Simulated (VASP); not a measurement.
# Li8Nb8O25 (a cell with a defect) in VASP: further runs

Li8Nb8O25 (a cell with a defect) is run at these levels: PBE; tasks: single point.

All numbers are computed with VASP 6.6.1; they aren't measurements. Logs are shortened: lines on timing, memory, paths and dates and some standing lists are left out, and cuts for length are marked.

## Step 1: The cell of the first run

The cell holds a defect, 41 atoms: a = 5.550 Å, b = 11.101 Å, c = 11.101 Å, α = 55.75°, β = 55.75°, γ = 55.75°.

## Step 2: Single point, PBE, collinear spin

Input file INCAR:

```
SYSTEM = Li8Nb8O25
ALGO = Normal
EDIFF = 1E-6
ENCUT = 520
GGA = PE
ISIF = 2
ISMEAR = 0
ISPIN = 2
LASPH = .TRUE.
LCHARG = .FALSE.
LMAXMIX = 4
LORBIT = 11
LREAL = Auto
LWAVE = .FALSE.
MAGMOM = 0 0 0 0 0 0 0 0 -0.01 0 0 0 0 -0.01 0 0 0 0.02 0 0 0 0 0 0.01 0 0 0 0 0.01 0 0.09 0.24 0.02 0.01 0 0 0 0 0.01 0 0.35
NBANDS = 169
NELECT = 277.0
NELM = 150
NUPDOWN = 1.0
PREC = Accurate
SIGMA = 0.01
```

Input file KPOINTS:

```
Automatic mesh
0
Gamma
  1 1 1
  0.25 0.25 0.25
```

Input file POSCAR:

```
Li8Nb8O25
1.0
    2.5949501400      1.4981951600      4.6722232500
   -5.1899002700      2.9963903200      9.3444465000
    0.0000000000     -5.9927806400      9.3444465000
Li Nb O
8 8 25
Direct
    0.7780746761      0.3210853373      0.3513137704
    0.2049797607      0.1175055813      0.1115724062
    0.7026250463      0.3574778191      0.8710782030
    0.2146110675      0.1072612680      0.6091981138
    0.7411194177      0.8584784137      0.3638785748
    0.2333557524      0.6054267252      0.1125295330
    0.7210757283      0.8571626631      0.8555829951
    0.1818367232      0.6222135035      0.6221939752
    0.9599626992      0.4955963989      0.5111563288
    0.5018421156      0.2467078874      0.2517213311
    0.9988832486      0.4990149729      1.0006778963
    0.4867149209      0.2525930095      0.7469859831
    1.0011195220      0.9923054406      0.5050951409
    0.5262282879      0.7745066220      0.2291121179
    1.0151443692      1.0064631597      0.9906677900
    0.4885326014      0.7485659574      0.7549600513
    0.2572894284      0.3257990647      0.4458312577
    0.6435207493      0.4418112267      0.1451908232
    0.8869131334      0.1356514290      0.3246478462
    0.3852727526      0.0705638079      0.3917507228
    0.7825362620      0.1930585191      0.0716571907
    0.1558663014      0.3867971704      0.1881162337
    0.2700248419      0.3220097440      0.9423539401
    0.5945997647      0.4526474406      0.6413956407
    0.8810056386      0.1422864877      0.8205920655
    0.3886478820      0.0685521431      0.8874401265
    0.7704944493      0.1922946861      0.5736852236
    0.1256130159      0.3841861090      0.6939028211
    0.2818270816      0.8180733458      0.4462703773
    0.6344586988      0.9525237561      0.1385631230
    0.9059457384      0.6504117374      0.3192417751
    0.3084424923      0.6000567490      0.4068096771
    0.7816444724      0.7043931415      0.0618358538
    0.1523220910      0.8937906735      0.1892294900
    0.2695456969      0.8218685699      0.9467639207
    0.6395427234      0.9407438840      0.6409534415
    0.8772813294      0.6402219026      0.8251503365
    0.3857409248      0.5681285153      0.8918934769
    0.7671053364      0.6893887410      0.5789295845
    0.1333712475      0.8893279204      0.6965787872
    0.6154977422      0.5240181533      0.3506000604
```

Potentials or basis: VASP PAW PBE potentials, release 64 (Li_sv, Nb_sv, O).

The run is started by

```sh
> cat potpaw_PBE.64/Li_sv/POTCAR potpaw_PBE.64/Nb_sv/POTCAR potpaw_PBE.64/O/POTCAR > POTCAR
> mpirun -np 1 vasp_std > vasp.out
```

OUTCAR:

```text
SYSTEM = Li8Nb8O25
   EDIFF = 1E-6
   ENCUT = 520
   GGA = PE
   ISIF = 2
   ISMEAR = 0
   ISPIN = 2
   LASPH = .TRUE.
   LORBIT = 11
   LREAL = Auto
   NELECT = 277.0
   NELM = 150
   NUPDOWN = 1.0
   PREC = Accurate

 ion  position               nearest neighbor table
   1  0.778  0.321  0.351-  41 1.89  19 1.94  27 2.03  22 2.04  18 2.22
   2  0.205  0.118  0.112-  23 2.04  19 2.05  30 2.10  21 2.22  34 2.26
   3  0.703  0.357  0.871-  21 2.03  38 2.03  28 2.10  23 2.26  25 2.28
   4  0.215  0.107  0.609-  36 2.10  25 2.10  17 2.11  20 2.23  40 2.26  27 2.28
   5  0.741  0.858  0.364-  39 2.07  34 2.07  20 2.11  31 2.19
   6  0.233  0.605  0.113-  18 2.04  35 2.09  31 2.10
   7  0.721  0.857  0.856-  33 2.02  40 2.04  26 2.09  37 2.21  36 2.23
   8  0.182  0.622  0.622-  37 1.95  24 2.02  29 2.05  32 2.20  39 2.23
   9  0.960  0.496  0.511-  24 1.86  17 1.87  31 1.90  28 2.12  39 2.16  32 2.22
  10  0.502  0.247  0.252-  20 1.88  22 1.88  21 1.89  19 2.15  18 2.17  17 2.18
  11  0.999  0.499  0.001-  23 1.88  37 1.89  18 1.89  22 2.13  38 2.13  33 2.20
  12  0.487  0.253  0.747-  27 1.87  28 1.89  26 1.90  24 2.11  23 2.16  25 2.20
  13  0.001  0.992  0.505-  29 1.87  36 1.88  19 1.91  40 2.11  20 2.17  27 2.18
  14  0.526  0.775  0.229-  33 1.87  34 1.88  30 1.92  32 2.18  41 2.19  29 2.19  31 2.21
  15  0.015  0.006  0.991-  25 1.87  35 1.88  30 1.98  26 2.03  21 2.13  34 2.17
  16  0.489  0.749  0.755-  38 1.88  39 1.88  40 1.89  35 2.14  37 2.15  36 2.15
  17  0.257  0.326  0.446-   9 1.87   4 2.11  10 2.18
  18  0.644  0.442  0.145-  11 1.89   6 2.04  10 2.17   1 2.22
  19  0.887  0.136  0.325-  13 1.91   1 1.94   2 2.05  10 2.15
  20  0.385  0.071  0.392-  10 1.88   5 2.11  13 2.17   4 2.23
  21  0.783  0.193  0.072-  10 1.89   3 2.03  15 2.13   2 2.22
  22  0.156  0.387  0.188-  10 1.88   1 2.04  11 2.13
  23  0.270  0.322  0.942-  11 1.88   2 2.04  12 2.16   3 2.26
  24  0.595  0.453  0.641-   9 1.86   8 2.02  12 2.11
  25  0.881  0.142  0.821-  15 1.87   4 2.10  12 2.20   3 2.28
  26  0.389  0.069  0.887-  12 1.90  15 2.03   7 2.09
  27  0.770  0.192  0.574-  12 1.87   1 2.03  13 2.18   4 2.28
  28  0.126  0.384  0.694-  12 1.89   3 2.10   9 2.12
  29  0.282  0.818  0.446-  13 1.87   8 2.05  14 2.19
  30  0.634  0.953  0.139-  14 1.92  15 1.98   2 2.10
  31  0.906  0.650  0.319-   9 1.90   6 2.10   5 2.19  14 2.21
  32  0.308  0.600  0.407-  41 1.34  14 2.18   8 2.20   9 2.22
  33  0.782  0.704  0.062-  14 1.87   7 2.02  11 2.20
  34  0.152  0.894  0.189-  14 1.88   5 2.07  15 2.17   2 2.26
  35  0.270  0.822  0.947-  15 1.88   6 2.09  16 2.14
  36  0.640  0.941  0.641-  13 1.88   4 2.10  16 2.15   7 2.23
  37  0.877  0.640  0.825-  11 1.89   8 1.95  16 2.15   7 2.21
  38  0.386  0.568  0.892-  16 1.88   3 2.03  11 2.13
[... 254 lines left out ...]
  ---------------------------------------------------
  free energy    TOTEN  =      -327.87681899 eV

  energy without entropy =     -327.87681899  energy(sigma->0) =     -327.87681899

 E-fermi :   3.7964     XC(G=0): -10.7401

 val. band max:        3.7120869659   @ k =   0.2500   0.2500   0.2500
 cond. band min:       4.6329139105   @ k =   0.2500   0.2500   0.2500
 fundamental gap:      0.9208269446
 Fermi energy:         3.6252733360

 spin component 1

 k-point     1 :       0.2500    0.2500    0.2500
  band No.  band energies     occupation
      1     -50.8822      1.00000
      2     -50.8361      1.00000
      3     -50.8101      1.00000
      4     -50.7509      1.00000
      5     -50.6960      1.00000
      6     -50.6859      1.00000
[... 142 lines left out ...]
    149       7.9025      0.00000
    150       7.9860      0.00000
 Fermi energy:         3.7964431257

 spin component 2

 k-point     1 :       0.2500    0.2500    0.2500
  band No.  band energies     occupation
      1     -50.8897      1.00000
      2     -50.8362      1.00000
      3     -50.8098      1.00000
      4     -50.7578      1.00000
      5     -50.6971      1.00000
      6     -50.6858      1.00000
[... 142 lines left out ...]
    149       7.9110      0.00000
    150       7.9970      0.00000
 [bands above 150 left out]

------------------------ aborting loop because EDIFF is reached ----------------------------------------

  FORCE on cell =-STRESS in cart. coord.  units (eV):
  Direction    XX          YY          ZZ          XY          YZ          ZX
  --------------------------------------------------------------------------------------
  -------------------------------------------------------------------------------------
  Total       -5.1016040      0.4551948     -4.2983534      1.6122790      4.1661671     -0.6170880
  in kB      -18.7493015      1.6729218    -15.7972128      5.9254120     15.3114047     -2.2679082
  external PRESSURE =     -10.9578642 kB  Pullay stress =       0.0000000 kB

 VOLUME and BASIS-vectors are now :
 -----------------------------------------------------------------------------
  energy-cutoff  :      520.00
  volume of cell :      435.95
      direct lattice vectors                 reciprocal lattice vectors
     2.594950140  1.498195160  4.672223250     0.192681930  0.111244964  0.071343623
    -5.189900270  2.996390320  9.344446500    -0.096340965  0.055622482  0.035671811
     0.000000000 -5.992780640  9.344446500     0.000000000 -0.111244964  0.035671811

 POSITION                                       TOTAL-FORCE (eV/Angst)
 -----------------------------------------------------------------------------------
      0.35266      0.02246      9.91854        -0.000869      0.001396      0.008555
     -0.07793     -0.00944      3.09832         0.001940      0.000323     -0.000394
     -0.03200     -3.09637     14.76300         0.008447      0.001467     -0.011096
      0.00023     -3.00786      7.69763         0.003806      0.004459      0.000753
     -2.53225      1.50203     14.88492         0.001362     -0.002873     -0.005257
     -2.53656      1.48934      7.79919        -0.005180     -0.007111     -0.002344
[... 33 lines left out ...]
     -4.26943     -1.30985     15.44256         0.016564      0.008885      0.003264
     -1.12242      0.39123     11.04857         0.411908      0.199667      0.063703
 -----------------------------------------------------------------------------------
    total drift:                               -0.000123      0.000104     -0.001178

  FREE ENERGIE OF THE ION-ELECTRON SYSTEM (eV)
  ---------------------------------------------------
  free  energy   TOTEN  =      -327.8768189943 eV

  energy  without entropy=     -327.8768189943  energy(sigma->0) =     -327.87681899

 total charge

# of ion       s       p       d       tot
------------------------------------------
    1        2.023   0.060   0.000   2.083
    2        2.013   0.045   0.000   2.058
    3        2.013   0.045   0.000   2.057
    4        2.011   0.042   0.000   2.053
    5        2.011   0.041   0.000   2.052
    6        2.012   0.043   0.000   2.054
[... 33 lines left out ...]
   40        1.569   3.500   0.000   5.069
   41        1.610   3.323   0.000   4.933
--------------------------------------------------
tot         73.121 136.445  16.673 226.239

 magnetization (x)

# of ion       s       p       d       tot
------------------------------------------
    1       -0.000  -0.000   0.000  -0.000
    2        0.000  -0.000   0.000   0.000
    3       -0.000  -0.000   0.000  -0.000
    4       -0.000   0.000   0.000  -0.000
    5        0.000  -0.000   0.000   0.000
    6       -0.000  -0.000   0.000  -0.000
[... 33 lines left out ...]
   40        0.000   0.001   0.000   0.001
   41        0.006   0.409   0.000   0.415
--------------------------------------------------
tot          0.013   0.857  -0.022   0.848
```

OSZICAR:

```text
N       E                     dE             d eps       ncg     rms          rms(c)
DAV:   1     0.336606068729E+04    0.33661E+04   -0.14736E+05   676   0.174E+03
DAV:   2     0.862149196157E+00   -0.33652E+04   -0.32199E+04   804   0.627E+02
DAV:   3    -0.368163946188E+03   -0.36903E+03   -0.36502E+03  1000   0.191E+02
DAV:   4    -0.396153205107E+03   -0.27989E+02   -0.27921E+02  1184   0.482E+01
DAV:   5    -0.398896769350E+03   -0.27436E+01   -0.27416E+01  1136   0.110E+01    0.550E+01
DAV:   6    -0.327870738764E+03    0.71026E+02   -0.36150E+02   904   0.577E+01    0.202E+01
DAV:   7    -0.327729834827E+03    0.14090E+00   -0.35681E+01  1080   0.185E+01    0.104E+01
DAV:   8    -0.327818687645E+03   -0.88853E-01   -0.38043E+00  1128   0.606E+00    0.491E+00
DAV:   9    -0.327842456524E+03   -0.23769E-01   -0.54224E-01   888   0.253E+00    0.226E+00
DAV:  10    -0.327871904651E+03   -0.29448E-01   -0.94315E-02   968   0.113E+00    0.776E-01
DAV:  11    -0.327875149867E+03   -0.32452E-02   -0.27123E-02  1040   0.591E-01    0.318E-01
DAV:  12    -0.327876293737E+03   -0.11439E-02   -0.60485E-03   984   0.250E-01    0.134E-01
DAV:  13    -0.327876705697E+03   -0.41196E-03   -0.10722E-03   920   0.117E-01    0.638E-02
DAV:  14    -0.327876793993E+03   -0.88296E-04   -0.24747E-04  1072   0.473E-02    0.319E-02
DAV:  15    -0.327876815070E+03   -0.21077E-04   -0.49956E-05   872   0.257E-02    0.149E-02
DAV:  16    -0.327876818740E+03   -0.36704E-05   -0.12117E-05   768   0.119E-02    0.793E-03
DAV:  17    -0.327876818994E+03   -0.25424E-06   -0.19780E-06   464   0.577E-03
   1 F= -.32787682E+03 E0= -.32787682E+03  d E =-.819553E-17  mag=     1.0000
```

stdout:

```text
POSCAR found type information on POSCAR LiNbO
 POSCAR found :  3 types and      41 ions
 scaLAPACK will be used
 LDA part: xc-table for (Slater+PW92), standard interpolation
 POSCAR, INCAR and KPOINTS ok, starting setup
 FFT: planning ... GRIDC
 FFT: planning ... GRID_SOFT
 FFT: planning ... GRID
 WAVECAR not read
 entering main loop
 the old and the new charge density differ
 old charge density:   278.00000 new  277.00000
    0.550E+01
```

Wall time 9.3 min (1 thread of Intel Xeon Platinum 8259CL at 2.50GHz (Skylake/Cascade Lake), shared host); peak memory 0.89 GiB.

Results:

| Property | Result |
| --- | --- |
| Free energy | -327.8768 eV |
| Largest force | 0.486 eV/Å |
| Net moment | 1.00 μB per cell |
| Site moments | Li -0.00, +0.00 (each value once); Nb -0.01, -0.00, +0.00 (each value once); O +0.00, +0.02, +0.01, -0.00, +0.08, +0.29, +0.41 (each value once) μB |
| Valence electrons inside the program's atomic spheres | Li 2.08, 2.06, 2.05 (each value once); Nb 10.47, 10.42, 10.41, 10.43, 10.44, 10.39 (each value once); O 5.05, 5.06, 5.07, 5.08, 5.04, 4.99, 4.93 (each value once) |

Forces on the atoms (eV/Å):
```
Li  -0.001  0.001  0.009
Li   0.002  0.000  0.000
Li   0.008  0.001 -0.011
Li   0.004  0.004  0.001
Li   0.001 -0.003 -0.005
Li  -0.005 -0.007 -0.002
Li  -0.004  0.000 -0.008
Li   0.002  0.011 -0.014
Nb   0.000  0.011  0.062
Nb   0.003 -0.009  0.044
Nb   0.008 -0.009  0.028
Nb  -0.004 -0.023  0.043
Nb  -0.009  0.001  0.016
Nb   0.004  0.002  0.043
Nb   0.014  0.010  0.016
Nb  -0.009  0.026  0.050
O    0.001  0.015 -0.013
O    0.008 -0.010 -0.018
O    0.003 -0.008 -0.017
O   -0.011 -0.009 -0.009
O    0.002 -0.012  0.004
O   -0.006  0.018 -0.013
O   -0.017  0.000  0.001
O    0.004  0.012 -0.003
O    0.000 -0.006 -0.013
O   -0.014 -0.012 -0.021
O    0.032  0.013 -0.014
O   -0.014  0.015 -0.017
O    0.006  0.012 -0.008
O    0.014  0.006  0.000
O   -0.002 -0.007  0.001
O   -0.414 -0.235 -0.100
O    0.008 -0.001 -0.010
O   -0.024  0.014 -0.019
O   -0.003  0.016 -0.018
O    0.015 -0.005 -0.016
O   -0.021 -0.014 -0.018
O   -0.009 -0.009 -0.012
O    0.000 -0.017 -0.005
O    0.017  0.009  0.003
O    0.412  0.200  0.064
```

Caveat: the k points lie up to 1.14 Å⁻¹ apart, too coarse for converged energies, forces and pressures; the cell carries a net charge on a neutralising background, which shifts energy and pressure; the cell is charged against a uniform background, so pressure and absolute levels hang on convention; the cutoff is under 1.25 times the usual one of these potentials, so pressure, stress and relaxed cells hold a basis-set (Pulay) error; the total moment is fixed, so each spin has its own Fermi level and the state may be an excited one.

## Step 3: Single point, PBE, collinear spin

Input file INCAR:

```
ALGO = Normal ; EDIFF = 1E-6
ENCUT = 520 ; GGA = PE
ISIF = 2 ; ISMEAR = 0
ISPIN = 2 ; LASPH = True
LCHARG = False ; LMAXMIX = 4
LORBIT = 11 ; LREAL = Auto
LWAVE = False ; MAGMOM = 0 0 0 0 0 0 0 0 0 0 0 0 0 -0.01 0 0 0 0.05 0 0 0 0 0 0 0 0 0 0 0.01 0 0 0.41 0.01 0 0 0 0 0 0.02 0 0.48
NBANDS = 169 ; NELECT = 279.0
NELM = 150 ; NUPDOWN = 1.0
PREC = Accurate ; SIGMA = 0.01
```

KPOINTS is that of step 2.

Input file POSCAR:

```
Li8Nb8O25
1.0
    2.5949501352      1.4981951591      4.6722232478
   -5.1899002704      2.9963903182      9.3444464955
    0.0000000000     -5.9927806363      9.3444464955
Li Nb O
8 8 25
Direct
    0.7789174255      0.3349614035      0.3558969747
    0.2260650242      0.1049922034      0.1059318065
    0.7136596009      0.3594329708      0.8566029368
    0.2048526479      0.1174620283      0.6065324906
    0.6958707849      0.8647983752      0.3565613512
    0.2047736268      0.6124785700      0.1057999091
    0.7070780868      0.8643243946      0.8717922471
    0.3119592777      0.6349529372      0.6214523853
    1.0313826851      0.5030827376      0.4923775303
    0.4993175806      0.2502694257      0.2498648255
    0.9891412079      0.5100647762      0.9948872459
    0.4930576862      0.2559706592      0.7523157208
    0.9854843614      1.0078064184      0.5029219878
    0.4839726844      0.7374085772      0.2645445572
    0.9979057511      0.9985687850      1.0007842566
    0.4880515659      0.7542448032      0.7494254462
    0.2722676679      0.3182103512      0.4416474124
    0.6499107789      0.4435980940      0.1169514424
    0.8890858579      0.1465356370      0.3177758291
    0.3891591564      0.0726074664      0.3906615939
    0.7847003543      0.1854751696      0.0736016209
    0.1512112110      0.3845716003      0.1880626264
    0.2873481212      0.3244409212      0.9385070894
    0.6714595237      0.4329783251      0.6383645358
    0.8991926273      0.1317035894      0.8207323690
    0.3948193305      0.0701712748      0.8918897368
    0.7799140386      0.1945859967      0.5704102643
    0.1391726262      0.3753096350      0.6998375239
    0.2898411491      0.8430334190      0.4312542306
    0.6504485961      0.9363811723      0.1357783985
    0.8761424275      0.6346220787      0.3254013844
    0.2335096891      0.6245642936      0.4779386706
    0.7878801153      0.6931818333      0.0663663421
    0.1436663164      0.8823261408      0.1981921001
    0.2897725085      0.8184858651      0.9451044089
    0.6366411414      0.9449172272      0.6310792517
    0.9001170688      0.6420921848      0.8094499895
    0.3867198225      0.5715171669      0.8904038724
    0.6848404798      0.6963668193      0.5795070391
    0.1175181399      0.8924923518      0.7016626191
    0.4806776029      0.5351831689      0.3134019069
```

Potentials or basis: VASP PAW PBE potentials, release 64 (Li_sv, Nb_sv, O).

The run is started by

```sh
> cat potpaw_PBE.64/Li_sv/POTCAR potpaw_PBE.64/Nb_sv/POTCAR potpaw_PBE.64/O/POTCAR > POTCAR
> mpirun -np 1 vasp_std > vasp.out
```

It took 10 min on 1 thread of Intel Xeon Platinum 8259CL at 2.50GHz (Skylake/Cascade Lake), shared host; peak memory 0.89 GiB.

Results (log left out):

```
Free energy                                           : -317.7821 eV
Largest force                                         : 0.039 eV/Å
Net moment                                            : 1.00 μB per cell
Site moments                                          : Li -0.00, +0.00 (each value once); Nb -0.00, +0.00, -0.01 (each value once); O +0.00, +0.04, -0.00, +0.01, +0.36, +0.43 (each value once) μB
Valence electrons inside the program's atomic spheres : Li 2.09, 2.06, 2.07, 2.08 (each value once); Nb 10.37, 10.46, 10.44, 10.43, 10.48, 10.40, 10.47 (each value once); O 5.08, 5.07, 5.09, 5.06, 5.00, 4.98 (each value once)
```

Forces on the atoms (eV/Å):
```
Li  -0.002 -0.003  0.002
Li  -0.007  0.005  0.000
Li  -0.005 -0.001 -0.003
Li   0.004  0.006 -0.008
Li  -0.003 -0.007 -0.002
Li  -0.005  0.003 -0.001
Li  -0.005  0.001 -0.006
Li  -0.001 -0.010  0.004
Nb  -0.016 -0.002 -0.012
Nb   0.014  0.013  0.023
Nb   0.013  0.000  0.033
Nb   0.023 -0.005  0.027
Nb   0.003  0.010  0.027
Nb   0.008  0.034  0.016
Nb   0.010  0.000  0.036
Nb   0.012 -0.024  0.019
O   -0.011  0.010  0.004
O    0.008  0.004 -0.005
O    0.001 -0.012 -0.011
O   -0.012 -0.012 -0.014
O    0.003 -0.012 -0.007
O    0.001  0.013 -0.014
O   -0.004  0.018 -0.006
O    0.012 -0.009  0.000
O   -0.012  0.002 -0.017
O   -0.017  0.005  0.000
O    0.005 -0.019 -0.004
O   -0.002  0.009 -0.009
O   -0.008  0.008 -0.007
O    0.005  0.003 -0.009
O    0.004 -0.013  0.001
O   -0.001 -0.011  0.017
O    0.009 -0.017 -0.012
O   -0.008  0.005 -0.009
O   -0.009  0.008 -0.007
O    0.009 -0.007 -0.005
O   -0.017 -0.007 -0.020
O   -0.008  0.019 -0.006
O    0.001 -0.016 -0.007
O    0.008  0.007 -0.007
O   -0.004  0.004 -0.004
```

Caveat: the k points lie up to 1.14 Å⁻¹ apart, too coarse for converged energies, forces and pressures; the cell carries a net charge on a neutralising background, which shifts energy and pressure; the cell is charged against a uniform background, so pressure and absolute levels hang on convention; the cutoff is under 1.25 times the usual one of these potentials, so pressure, stress and relaxed cells hold a basis-set (Pulay) error; the total moment is fixed, so each spin has its own Fermi level and the state may be an excited one.
